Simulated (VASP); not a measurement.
# MoS2 in VASP: single point with r2SCAN

Aim: the single point of MoS2 with r2SCAN.

All numbers are computed with VASP 6.6.1; they aren't measurements. Logs are shortened: lines on timing, memory, paths and dates and some standing lists are left out, and cuts for length are marked.

## 1. The cell of the first run

The cell holds a slab with vacuum, 12 atoms: a = 6.368 Å, b = 6.368 Å, c = 17.335 Å, α = 90.00°, β = 90.00°, γ = 120.00°.

## 2. Single point, r2SCAN

Contents of POSCAR:

```
MoS2
1.0
    6.3682519944      0.0000000000      0.0000000000
   -3.1841259972      5.5150680049      0.0000000000
    0.0000000000      0.0000000000     17.3346000000
Mo S
4 8
Direct
    0.0000000000      0.0000000000      0.0000000000
    0.0000000000      0.5000000000      0.0000000000
    0.5000000000      0.0000000000      0.0000000000
    0.5000000000      0.5000000000      0.0000000000
    0.1666666667      0.3333333333      0.0894930000
    0.1666666667      0.3333333333      0.9105070000
    0.1666666667      0.8333333333      0.0894930000
    0.1666666667      0.8333333333      0.9105070000
    0.6666666667      0.3333333333      0.0894930000
    0.6666666667      0.3333333333      0.9105070000
    0.6666666667      0.8333333333      0.0894930000
    0.6666666667      0.8333333333      0.9105070000
```

Contents of INCAR.step1:

```
PREC     = Accurate       # precision mode
ENCUT    = 550            # plane-wave cutoff, eV
ISMEAR   = -1             # smearing method
SIGMA    = 0.1            # smearing width, eV
LREAL    = False          # projectors in reciprocal space
LASPH    = True           # aspherical terms in the spheres
NELM     = 120            # most SCF steps
NBANDS   = 64             # bands
GGA      = PE             # functional
ALGO     = Normal         # electronic algorithm
EDIFF    = 1E-5           # SCF threshold, eV
LWAVE    = True           # write WAVECAR
LCHARG   = False          # write CHGCAR
GGA_COMPAT= False
```

Contents of INCAR.step2:

```
PREC     = Accurate       # precision mode
ENCUT    = 550            # plane-wave cutoff, eV
EDIFF    = 1E-6           # SCF threshold, eV
ISMEAR   = -1             # smearing method
SIGMA    = 0.1            # smearing width, eV
LREAL    = False          # projectors in reciprocal space
LASPH    = True           # aspherical terms in the spheres
NELM     = 120            # most SCF steps
ALGO     = Normal         # electronic algorithm
ISIF     = 2              # what is computed and relaxed
LWAVE    = False          # write WAVECAR
LCHARG   = False          # write CHGCAR
METAGGA  = R2SCAN         # meta-GGA
LMIXTAU  = True         
NBANDS   = 64             # bands
ISTART   = 1            
GGA_COMPAT= False
```

Contents of KPOINTS:

```
Automatic mesh
0
Gamma
  3 3 1
```

Potentials or basis: VASP PAW PBE potentials, release 64 (Mo_sv, S).

Started as:

```sh
> cat potpaw_PBE.64/Mo_sv/POTCAR potpaw_PBE.64/S/POTCAR > POTCAR
> cp INCAR.step1 INCAR
> mpirun -np 1 vasp_std > vasp.out
> cp INCAR.step2 INCAR
> mpirun -np 1 vasp_std > vasp.out
```

OUTCAR:

```text
PREC = Accurate
   ENCUT = 550
   EDIFF = 1E-6
   ISMEAR = -1
   LREAL = False
   LASPH = True
   NELM = 120
   ISIF = 2
   METAGGA = R2SCAN
   ISTART = 1

 ion  position               nearest neighbor table
   1  0.000  0.000  0.000-  11 2.41  12 2.41   5 2.41   6 2.41   7 2.41   8 2.41   3 3.18   3 3.18
                             4 3.18   2 3.18   2 3.18   4 3.18
   2  0.000  0.500  0.000-   9 2.41  10 2.41   7 2.41   8 2.41   5 2.41   6 2.41   4 3.18   4 3.18
                             1 3.18   1 3.18   3 3.18   3 3.18
   3  0.500  0.000  0.000-   7 2.41   8 2.41   9 2.41  10 2.41  11 2.41  12 2.41   1 3.18   1 3.18
                             4 3.18   4 3.18   2 3.18   2 3.18
   4  0.500  0.500  0.000-   5 2.41   6 2.41  11 2.41  12 2.41   9 2.41  10 2.41   2 3.18   2 3.18
                             3 3.18   3 3.18   1 3.18   1 3.18
   5  0.167  0.333  0.089-   4 2.41   1 2.41   2 2.41
   6  0.167  0.333  0.911-   4 2.41   1 2.41   2 2.41
   7  0.167  0.833  0.089-   3 2.41   2 2.41   1 2.41
   8  0.167  0.833  0.911-   3 2.41   2 2.41   1 2.41
   9  0.667  0.333  0.089-   2 2.41   3 2.41   4 2.41
  10  0.667  0.333  0.911-   2 2.41   3 2.41   4 2.41
  11  0.667  0.833  0.089-   1 2.41   4 2.41   3 2.41
  12  0.667  0.833  0.911-   1 2.41   4 2.41   3 2.41

  LATTYP: Found a hexagonal cell.
 ALAT       =     6.3682519944
 C/A-ratio  =     2.7220342435

  Lattice vectors:

 A1 = (   6.3682519944,   0.0000000000,   0.0000000000)
 A2 = (  -3.1841259972,   5.5150680049,   0.0000000000)
 A3 = (   0.0000000000,   0.0000000000,  17.3346000000)

Analysis of symmetry for initial positions (statically):
=====================================================================
 Subroutine PRICEL returns following result:

  LATTYP: Found a hexagonal cell.
 ALAT       =     3.1841259972
 C/A-ratio  =     5.4440684870

  Lattice vectors:

 A1 = (   3.1841259972,   0.0000000000,   0.0000000000)
 A2 = (  -1.5920629986,   2.7575340024,   0.0000000000)
 A3 = (   0.0000000000,   0.0000000000,  17.3346000000)

   4 primitive cells build up your supercell.

 Routine SETGRP: Setting up the symmetry group for a
 hexagonal supercell.

 Subroutine GETGRP returns: Found 12 space group operations
 (whereof 12 operations were pure point group operations)
 out of a pool of 24 trial point group operations.

The static configuration has the point symmetry D_3h.

Analysis of symmetry for dynamics (positions and initial velocities):
=====================================================================
 Subroutine PRICEL returns following result:

  LATTYP: Found a hexagonal cell.
 ALAT       =     3.1841259972
 C/A-ratio  =     5.4440684870

  Lattice vectors:

 A1 = (   3.1841259972,   0.0000000000,   0.0000000000)
 A2 = (  -1.5920629986,   2.7575340024,   0.0000000000)
 A3 = (   0.0000000000,   0.0000000000,  17.3346000000)

   4 primitive cells build up your supercell.

 Routine SETGRP: Setting up the symmetry group for a
 hexagonal supercell.

 Subroutine GETGRP returns: Found 12 space group operations
 (whereof 12 operations were pure point group operations)
 out of a pool of 24 trial point group operations.

The dynamic configuration has the point symmetry D_3h.

 Subroutine INISYM returns: Found 12 space group operations
 (whereof 12 operations are pure point group operations),
 and found     4 'primitive' translations

----------------------------------------------------------------------------------------

                                     Primitive cell

  volume of cell :     152.2036

  direct lattice vectors                    reciprocal lattice vectors
     3.184125997  0.000000000  0.000000000     0.314057924  0.181321427  0.000000000
    -1.592062999  2.757534002  0.000000000     0.000000000  0.362642854  0.000000000
     0.000000000  0.000000000 17.334600000     0.000000000  0.000000000  0.057688092

  length of vectors
     3.184125997  3.184125997 17.334600000     0.362642854  0.362642854  0.057688092

  position of ions in fractional coordinates (direct lattice)
     0.000000000  0.000000000  0.000000000
     0.333333333  0.666666667  0.089493000
     0.333333333  0.666666667  0.910507000

  ion indices of the primitive-cell ions
   primitive index   ion index
                 1           1
                 2           7
                 3           8

----------------------------------------------------------------------------------------

 KPOINTS: Automatic mesh

Automatic generation of k-mesh.
 Grid dimensions read from file:
 generate k-points for:    3    3    1

 Generating k-lattice:

  Cartesian coordinates                     Fractional coordinates (reciprocal lattice)
     0.052342987  0.030220238  0.000000000     0.333333333  0.000000000  0.000000000
     0.000000000  0.060440476  0.000000000     0.000000000  0.333333333  0.000000000
     0.000000000  0.000000000  0.057688092     0.000000000  0.000000000  1.000000000

  Length of vectors
     0.060440476  0.060440476  0.057688092

  Shift w.r.t. Gamma in fractional coordinates (k-lattice)
     0.000000000  0.000000000  0.000000000

 Subroutine IBZKPT returns following result:
 ===========================================

 Found      3 irreducible k-points:

 Following reciprocal coordinates:
            Coordinates               Weight
  0.000000  0.000000  0.000000      1.000000
  0.333333 -0.000000  0.000000      6.000000
  0.333333  0.333333  0.000000      2.000000
   k-points           NKPTS =      3   k-points in BZ     NKDIM =      3   number of bands    NBANDS=     64
   number of dos      NEDOS =    301   number of ions     NIONS =     12
   total plane-waves  NPLWV = 350000
   dimension x,y,z NGX =    50 NGY =   50 NGZ =  140
   dimension x,y,z NGXF=   100 NGYF=  100 NGZF=  280
   ions per type =               4   8
   NGX,Y,Z   is equivalent  to a cutoff of  13.05, 13.05, 13.43 a.u.
   NGXF,Y,Z  is equivalent  to a cutoff of  26.11, 26.11, 26.85 a.u.
 SYSTEM =  unknown system
   PREC   = accura    normal or accurate (medium, high low for compatibility)
   ISTART =      1    job   : 0-new  1-cont  2-samecut
   ICHARG =      0    charge: 1-file 2-atom 10-const
   ISPIN  =      1    spin polarized calculation?
   LNONCOLLINEAR =      F non collinear calculations
   LSORBIT =      F    spin-orbit coupling
   LASPH  =      T    aspherical Exc in radial PAW
   ENCUT  =  550.0 eV  40.42 Ry    6.36 a.u.  12.18 12.18 33.15*2*pi/ulx,y,z
   NELM   =    120;   NELMIN=  2; NELMDL=  0     # of ELM steps
   EDIFF  = 0.1E-05   stopping-criterion for ELM
   LREAL  =      F    real-space projection
   EDIFFG = 0.1E-04   stopping-criterion for IOM
   NSW    =      0    number of steps for IOM
   IBRION =     -1    ionic relax: 0-MD 1-quasi-New 2-CG
   NFREE  =      0    steps in history (QN), initial steepest desc. (CG)
   ISIF   =      2    stress and relaxation
   ISYM   =      2    0-nonsym 1-usesym 2-fastsym
   POTIM  = 0.5000    time-step for ionic-motion
   TEBEG  =    0.0;   TEEND  =   0.0 temperature during run
   PSTRESS=    0.0 pullay stress
   NELECT =     104.0000    total number of electrons
   NUPDOWN=      -1.0000    fix difference up-down
   EMIN   =  10.00;   EMAX   =-10.00  energy-range for DOS
   EFERMI =   0.00;   METHOD = LEGACY
   ISMEAR =    -1;   SIGMA  =   0.10  broadening in eV -4-tet -1-fermi 0-gaus
   EFERMI_NEDOS =   21; number of points for ismear=-14 and -15
   IALGO  =     38    algorithm
   IMIX   =      4    mixing-type and parameters
     AMIX     =   0.40;   BMIX     =  1.00
     AMIX_MAG =   1.60;   BMIX_MAG =  1.00
  volume/ion in A,a.u.               =      50.73       342.37
  Fermi-wavevector in a.u.,A,eV,Ry     =   0.908359  1.716550 11.226391  0.825116
  Thomas-Fermi vector in A             =   2.032276
   LORBIT       =      0    0 simple, 1 ext, 2 COOP (PROOUT), +10 PAW based schemes
   METAGGA = R2SCAN    functional components
   LHFCALC =     F    Hartree Fock is set to
   AEXX    =    0.0000 exact exchange contribution
   IVDW    =     0    specifies the selected vdW correction
   LEPSILON=     F    determine dielectric tensor
   LRPA    =     F    only Hartree local field effects (RPA)
 non-spin polarized calculation
  energy-cutoff  :      550.00
  volume of cell :      608.81
 maximum number of plane-waves:     17849
 NGX is ok and might be reduce to    50

 number of electron     104.0000000 magnetization

 Free energy of the ion-electron system (eV)
  ---------------------------------------------------
  ext. energy  EPLUGINS =         0.00000000
  ---------------------------------------------------
  free energy    TOTEN  =      -179.99825565 eV

  energy without entropy =     -179.99804248  energy(sigma->0) =     -179.99814907

 E-fermi :  -0.7241     XC(G=0):  -4.4399

 val. band max:       -1.5634175932   @ k =   0.0000   0.0000   0.0000
 cond. band min:       0.1178536838   @ k =   0.3333   0.3333   0.0000
 fundamental gap:      1.6812712770
 Fermi energy:        -0.7241153055

 k-point     1 :       0.0000    0.0000    0.0000
  band No.  band energies     occupation
      1     -64.4303      2.00000
      2     -64.3889      2.00000
      3     -64.3889      2.00000
      4     -64.3889      2.00000
      5     -38.0320      2.00000
      6     -38.0320      2.00000
[... 56 lines left out ...]
     63       2.5929      0.00000
     64       2.5929      0.00000

 k-point     2 :       0.3333   -0.0000    0.0000
  band No.  band energies     occupation
      1     -64.4200      2.00000
      2     -64.3993      2.00000
      3     -64.3889      2.00000
      4     -64.3889      2.00000
      5     -37.9824      2.00000
      6     -37.9824      2.00000
[... 56 lines left out ...]
     63       1.9935      0.00000
     64       2.0134      0.00000

 k-point     3 :       0.3333    0.3333    0.0000
  band No.  band energies     occupation
      1     -64.4045      2.00000
      2     -64.4045      2.00000
      3     -64.4045      2.00000
      4     -64.3837      2.00000
      5     -37.9346      2.00000
      6     -37.8872      2.00000
[... 56 lines left out ...]
     63       1.7062      0.00000
     64       2.1601      0.00000

------------------------ aborting loop because EDIFF is reached ----------------------------------------

  FORCE on cell =-STRESS in cart. coord.  units (eV):
  Direction    XX          YY          ZZ          XY          YZ          ZX
  --------------------------------------------------------------------------------------
  -------------------------------------------------------------------------------------
  Total        0.1034871      0.1034871      0.2478687      0.0000000      0.0000000     -0.0000000
  in kB        0.2723402      0.2723402      0.6522999      0.0000000      0.0000000     -0.0000000
  external PRESSURE =       0.3989934 kB  Pullay stress =       0.0000000 kB

 VOLUME and BASIS-vectors are now :
 -----------------------------------------------------------------------------
  energy-cutoff  :      550.00
  volume of cell :      608.81
      direct lattice vectors                 reciprocal lattice vectors
     6.368251994  0.000000000  0.000000000     0.157028962  0.090660713  0.000000000
    -3.184125997  5.515068005  0.000000000     0.000000000  0.181321427  0.000000000
     0.000000000  0.000000000 17.334600000     0.000000000  0.000000000  0.057688092

 POSITION                                       TOTAL-FORCE (eV/Angst)
 -----------------------------------------------------------------------------------
      0.00000      0.00000      0.00000         0.000000     -0.000000      0.000000
     -1.59206      2.75753      0.00000         0.000000     -0.000000      0.000000
      3.18413      0.00000      0.00000         0.000000     -0.000000      0.000000
      1.59206      2.75753      0.00000         0.000000     -0.000000      0.000000
      0.00000      1.83836      1.55133        -0.000000      0.000000      0.026266
      0.00000      1.83836     15.78327        -0.000000      0.000000     -0.026266
     -1.59206      4.59589      1.55133        -0.000000      0.000000      0.026266
     -1.59206      4.59589     15.78327        -0.000000     -0.000000     -0.026266
      3.18413      1.83836      1.55133        -0.000000     -0.000000      0.026266
      3.18413      1.83836     15.78327         0.000000      0.000000     -0.026266
      1.59206      4.59589      1.55133        -0.000000      0.000000      0.026266
      1.59206      4.59589     15.78327         0.000000      0.000000     -0.026266
 -----------------------------------------------------------------------------------
    total drift:                               -0.000002      0.000001     -0.000000

  FREE ENERGIE OF THE ION-ELECTRON SYSTEM (eV)
  ---------------------------------------------------
  free  energy   TOTEN  =      -179.9982556514 eV

  energy  without entropy=     -179.9980424790  energy(sigma->0) =     -179.99814907
```

Wall time 21 min (1 thread of Intel Xeon 8259CL, shared host); peak memory 0.82 GiB.

Results:

```
Free energy            : -179.9983 eV
Largest force          : 0.026 eV/Å
Band gap on the k mesh : 1.68 eV
```

Forces on the atoms (eV/Å):
```
Mo   0.000  0.000  0.000
Mo   0.000  0.000  0.000
Mo   0.000  0.000  0.000
Mo   0.000  0.000  0.000
S    0.000  0.000  0.026
S    0.000  0.000 -0.026
S    0.000  0.000  0.026
S    0.000  0.000 -0.026
S    0.000  0.000  0.026
S    0.000  0.000 -0.026
S    0.000  0.000  0.026
S    0.000  0.000 -0.026
```

Levels at points of the mesh, in eV from the valence-band top:
```
           k point  band 48  band 49  band 50  band 51  band 52  band 53  band 54  band 55  band 56  band 57
(0.00, 0.00, 0.00)    -1.18    -0.70    -0.70    -0.70     0.00     2.32     2.32     2.32     2.85     2.85
```

Caveat: there is no dipole correction, which matters where the two faces differ; the PAW data sets were made with another functional, which shifts forces and pressure a little.
